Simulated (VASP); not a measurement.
# V (Im-3m) in VASP: notebook

The runs below take V through single point, with r2SCAN+rVV10.

All numbers are computed with VASP 6.6.1; they aren't measurements. Logs are shortened: lines on timing, memory, paths and dates and some standing lists are left out, and cuts for length are marked.

### 1 The cell of the first run

The structure is cubic, space group Im-3m (No. 229). Conventional cell: a = 2.977 Å, b = 2.977 Å, c = 2.977 Å, α = 90.00°, β = 90.00°, γ = 90.00°. Within 3.4 Å of V (site symmetry m-3m) lie 14 V at 2.58 to 2.98 Å.

### 2 Single point, r2SCAN+rVV10

Contents of POSCAR:

```
V
1.0
   -1.4884534714      1.4884534714      1.4884534714
    1.4884534714     -1.4884534714      1.4884534714
    1.4884534714      1.4884534714     -1.4884534714
V
1
Direct
    0.0000000000      0.0000000000      0.0000000000
```

Contents of INCAR.step1:

```
  ALGO = Normal
  EDIFF = 1E-5
  ENCUT = 550
  GGA = PE
  GGA_COMPAT = False
  ISMEAR = 0
  LASPH = True
  LCHARG = False
  LREAL = False
  LWAVE = True
  NBANDS = 12
  NELM = 120
  PREC = Accurate
  SIGMA = 0.1
```

Contents of INCAR.step2:

```
  ALGO = Normal
  BPARAM = 11.95
  CPARAM = 0.0093
  EDIFF = 1E-6
  ENCUT = 550
  GGA_COMPAT = False
  ISIF = 2
  ISMEAR = 0
  ISTART = 1
  IVDW_NL = 2
  LASPH = True
  LCHARG = False
  LMIXTAU = True
  LREAL = False
  LUSE_VDW = True
  LWAVE = False
  METAGGA = R2SCAN
  NBANDS = 12
  NELM = 120
  PREC = Accurate
  SIGMA = 0.1
```

Contents of KPOINTS:

```
k-points
0
Gamma
  20 20 20
```

Potentials or basis: VASP PAW PBE potentials, release 64 (V_sv).

Launch:

```console
> cat potpaw_PBE.64/V_sv/POTCAR > POTCAR
> cp INCAR.step1 INCAR
> mpirun -np 1 vasp_std > vasp.out
> cp INCAR.step2 INCAR
> mpirun -np 1 vasp_std > vasp.out
```

OUTCAR:

```text
BPARAM = 11.95
   EDIFF = 1E-6
   ENCUT = 550
   ISIF = 2
   ISMEAR = 0
   ISTART = 1
   IVDW_NL = 2
   LASPH = True
   LREAL = False
   METAGGA = R2SCAN
   NELM = 120
   PREC = Accurate

 ion  position               nearest neighbor table
   1  0.000  0.000  0.000-

  LATTYP: Found a body centered cubic cell.
 ALAT       =     2.9769069428

  Lattice vectors:

 A1 = (  -1.4884534714,   1.4884534714,   1.4884534714)
 A2 = (   1.4884534714,  -1.4884534714,   1.4884534714)
 A3 = (   1.4884534714,   1.4884534714,  -1.4884534714)

Analysis of symmetry for initial positions (statically):
=====================================================================
 Subroutine PRICEL returns:
 Original cell was already a primitive cell.

 Routine SETGRP: Setting up the symmetry group for a
 body centered cubic supercell.

 Subroutine GETGRP returns: Found 48 space group operations
 (whereof 48 operations were pure point group operations)
 out of a pool of 48 trial point group operations.

The static configuration has the point symmetry O_h .

Analysis of symmetry for dynamics (positions and initial velocities):
=====================================================================
 Subroutine PRICEL returns:
 Original cell was already a primitive cell.

 Routine SETGRP: Setting up the symmetry group for a
 body centered cubic supercell.

 Subroutine GETGRP returns: Found 48 space group operations
 (whereof 48 operations were pure point group operations)
 out of a pool of 48 trial point group operations.

The dynamic configuration has the point symmetry O_h .

 Subroutine INISYM returns: Found 48 space group operations
 (whereof 48 operations are pure point group operations),
 and found     1 'primitive' translations

----------------------------------------------------------------------------------------

                                     Primitive cell

  volume of cell :      13.1906

  direct lattice vectors                    reciprocal lattice vectors
    -1.488453471  1.488453471  1.488453471     0.000000000  0.335919133  0.335919133
     1.488453471 -1.488453471  1.488453471     0.335919133  0.000000000  0.335919133
     1.488453471  1.488453471 -1.488453471     0.335919133  0.335919133  0.000000000

  length of vectors
     2.578077037  2.578077037  2.578077037     0.475061394  0.475061394  0.475061394

  position of ions in fractional coordinates (direct lattice)
     0.000000000  0.000000000  0.000000000
[... 71 lines left out ...]
   LNONCOLLINEAR =      F non collinear calculations
   LSORBIT =      F    spin-orbit coupling
   LASPH  =      T    aspherical Exc in radial PAW
   ENCUT  =  550.0 eV  40.42 Ry    6.36 a.u.   4.93  4.93  4.93*2*pi/ulx,y,z
   NELM   =    120;   NELMIN=  2; NELMDL=  0     # of ELM steps
   EDIFF  = 0.1E-05   stopping-criterion for ELM
   LREAL  =      F    real-space projection
[... 7 lines left out ...]
   TEBEG  =    0.0;   TEEND  =   0.0 temperature during run
   PSTRESS=    0.0 pullay stress
   NELECT =      13.0000    total number of electrons
   NUPDOWN=      -1.0000    fix difference up-down
   EMIN   =  10.00;   EMAX   =-10.00  energy-range for DOS
   EFERMI =   0.00;   METHOD = LEGACY
   ISMEAR =     0;   SIGMA  =   0.10  broadening in eV -4-tet -1-fermi 0-gaus
   EFERMI_NEDOS =   21; number of points for ismear=-14 and -15
   IALGO  =     38    algorithm
   IMIX   =      4    mixing-type and parameters
     AMIX     =   0.40;   BMIX     =  1.00
     AMIX_MAG =   1.60;   BMIX_MAG =  1.00
  volume/ion in A,a.u.               =      13.19        89.01
  Fermi-wavevector in a.u.,A,eV,Ry     =   1.629174  3.078692 36.112672  2.654207
  Thomas-Fermi vector in A             =   2.721683
   LORBIT       =      0    0 simple, 1 ext, 2 COOP (PROOUT), +10 PAW based schemes
   METAGGA = R2SCAN    functional components
   LHFCALC =     F    Hartree Fock is set to
   AEXX    =    0.0000 exact exchange contribution
   IVDW_NL    =     2    kernel type
   BPARAM     =11.9500
   IVDW    =     0    specifies the selected vdW correction
   LEPSILON=     F    determine dielectric tensor
   LRPA    =     F    only Hartree local field effects (RPA)
 non-spin polarized calculation
 Gauss-broadening in eV      SIGMA  =   0.10
  energy-cutoff  :      550.00
  volume of cell :       13.19
 maximum number of plane-waves:       402
   NGX =  9   NGY =  9   NGZ =  9

 number of electron      12.9999994 magnetization

 Free energy of the ion-electron system (eV)
  ---------------------------------------------------
  ext. energy  EPLUGINS =         0.00000000
  ---------------------------------------------------
  free energy    TOTEN  =       -13.84738024 eV

  energy without entropy =      -13.83934783  energy(sigma->0) =      -13.84336404

 E-fermi :   9.9121     XC(G=0): -14.2182

 val. band max:        9.9085064045   @ k =  -0.1500   0.2500   0.0500
 cond. band min:       9.9153636306   @ k =  -0.3500   0.4000   0.1500
 fundamental gap:      0.0068572261
 Fermi energy:         9.9121396575

 k-point     1 :       0.0000    0.0000    0.0000
  band No.  band energies     occupation
      1     -56.3695      2.00000
      2     -28.4844      2.00000
      3     -28.4844      2.00000
      4     -28.4844      2.00000
      5       2.7924      2.00000
      6      10.4060      0.00000
      7      10.4060      0.00000
      8      10.4060      0.00000
      9      12.6419      0.00000
     10      12.6419      0.00000
     11      31.3091      0.00000
     12      31.3091      0.00000
[... 331 lines left out ...]
 k-point    24 :       0.2500    0.1000    0.0000
  band No.  band energies     occupation
      1     -56.2140      2.00000
      2     -29.1608      2.00000
      3     -28.6989      2.00000
      4     -28.5232      2.00000
      5       6.0172      2.00000
      6       9.2399      2.00000
      7       9.6091      1.99998
      8      12.2061      0.00000
      9      12.9313      0.00000
     10      13.1307      0.00000
     11      25.3328      0.00000
     12      27.8700      0.00000

 [... further k-points ...]
[... 5 lines left out ...]
  --------------------------------------------------------------------------------------
  -------------------------------------------------------------------------------------
  Total        0.0278938      0.0278938      0.0278938      0.0000000      0.0000000      0.0000000
  in kB        3.3880742      3.3880742      3.3880742      0.0000000      0.0000000      0.0000000
  external PRESSURE =       3.3880742 kB  Pullay stress =       0.0000000 kB

 VOLUME and BASIS-vectors are now :
 -----------------------------------------------------------------------------
  energy-cutoff  :      550.00
  volume of cell :       13.19
      direct lattice vectors                 reciprocal lattice vectors
    -1.488453471  1.488453471  1.488453471     0.000000000  0.335919133  0.335919133
     1.488453471 -1.488453471  1.488453471     0.335919133  0.000000000  0.335919133
     1.488453471  1.488453471 -1.488453471     0.335919133  0.335919133  0.000000000

 POSITION                                       TOTAL-FORCE (eV/Angst)
 -----------------------------------------------------------------------------------
      0.00000      0.00000      0.00000         0.000000     -0.000000     -0.000000
 -----------------------------------------------------------------------------------
    total drift:                                0.000000     -0.000000      0.000000

  FREE ENERGIE OF THE ION-ELECTRON SYSTEM (eV)
  ---------------------------------------------------
  free  energy   TOTEN  =       -13.8473802448 eV

  energy  without entropy=      -13.8393478277  energy(sigma->0) =      -13.84336404
```

OUTCAR.step1:

```text
EDIFF = 1E-5
   ENCUT = 550
   GGA = PE
   ISMEAR = 0
   LASPH = True
   LREAL = False
[... 574 lines left out ...]

 POSITION                                       TOTAL-FORCE (eV/Angst)
 -----------------------------------------------------------------------------------
      0.00000      0.00000      0.00000        -0.000000      0.000000      0.000000
 -----------------------------------------------------------------------------------
    total drift:                                0.000000     -0.000000      0.000000

  FREE ENERGIE OF THE ION-ELECTRON SYSTEM (eV)
  ---------------------------------------------------
  free  energy   TOTEN  =        -8.9930567998 eV

  energy  without entropy=       -8.9844477440  energy(sigma->0) =       -8.98875227
```

Run time: 3.4 min. Hardware: 1 thread of Intel Xeon 8481C, shared host; peak memory 0.21 GiB.

What came out:

```yaml
Free_energy: -13.8474 eV
Pressure: 0.3 GPa
Band_gap_on_the_k_mesh: zero (an odd number of electrons rules out a gap without spin polarisation)
```

Caveat: the PAW data sets were made with another functional, which shifts forces and pressure a little.

### 3 Single point, r2SCAN+rVV10

This run uses another cell than the first one, of 12.84 Å³/atom.

Contents of POSCAR:

```
V
1.0
   -1.4750000000      1.4750000000      1.4750000000
    1.4750000000     -1.4750000000      1.4750000000
    1.4750000000      1.4750000000     -1.4750000000
V
1
Direct
    0.0000000000      0.0000000000      0.0000000000
```

Contents of INCAR.step1:

```
SYSTEM = V
PREC = Accurate
ENCUT = 550
ISMEAR = 0
SIGMA = 0.1
LREAL = .FALSE.
LASPH = .TRUE.
NELM = 120
NBANDS = 12
GGA = PE
ALGO = Normal
EDIFF = 1E-5
LWAVE = .TRUE.
LCHARG = .FALSE.
GGA_COMPAT = .FALSE.
```

Contents of INCAR.step2:

```
SYSTEM = V
PREC = Accurate
ENCUT = 550
EDIFF = 1E-6
ISMEAR = 0
SIGMA = 0.1
LREAL = .FALSE.
LASPH = .TRUE.
NELM = 120
ALGO = Normal
ISIF = 2
LWAVE = .FALSE.
LCHARG = .FALSE.
METAGGA = R2SCAN
LMIXTAU = .TRUE.
LUSE_VDW = .TRUE.
IVDW_NL = 2
BPARAM = 11.95
CPARAM = 0.0093
NBANDS = 12
ISTART = 1
GGA_COMPAT = .FALSE.
```

Contents of KPOINTS:

```
Automatic mesh
0
G
  8 8 8
  0 0 0
```

Potentials or basis: VASP PAW PBE potentials, release 64 (V_sv).

Launch:

```console
> cat potpaw_PBE.64/V_sv/POTCAR > POTCAR
> cp INCAR.step1 INCAR
> mpirun -np 1 vasp_std > vasp.out
> cp INCAR.step2 INCAR
> mpirun -np 1 vasp_std > vasp.out
```

It took 39 s on 1 thread of Intel Xeon 8481C, shared host; peak memory 0.18 GiB.

The run converged. Its results:

| Quantity | Value |
| --- | --- |
| Free energy | -13.8507 eV |
| Pressure | 4.4 GPa |
| Band gap on the k mesh | zero (an odd number of electrons rules out a gap without spin polarisation) |

Levels at points of the mesh, in eV from the Fermi level:
```csv
k point,band 3,band 4,band 5,band 6,band 7,band 8,band 9,band 10
"(0.00, 0.00, 0.00)",-38.29,-38.29,-7.20,0.50,0.50,0.50,2.82,2.82
"(0.50, 0.00, 0.00)",-38.63,-38.30,-3.53,-1.25,1.67,2.81,3.24,4.59
"(0.50, 0.50, 0.50)",-39.03,-39.03,-3.36,-3.36,4.15,4.15,4.15,11.09
```

Caveat: the k points lie up to 0.38 Å⁻¹ apart, too coarse for converged energies and pressures of a metal; the PAW data sets were made with another functional, which shifts forces and pressure a little.

The gap in the log of VASP goes by the Fermi energy; the results here count the filled bands.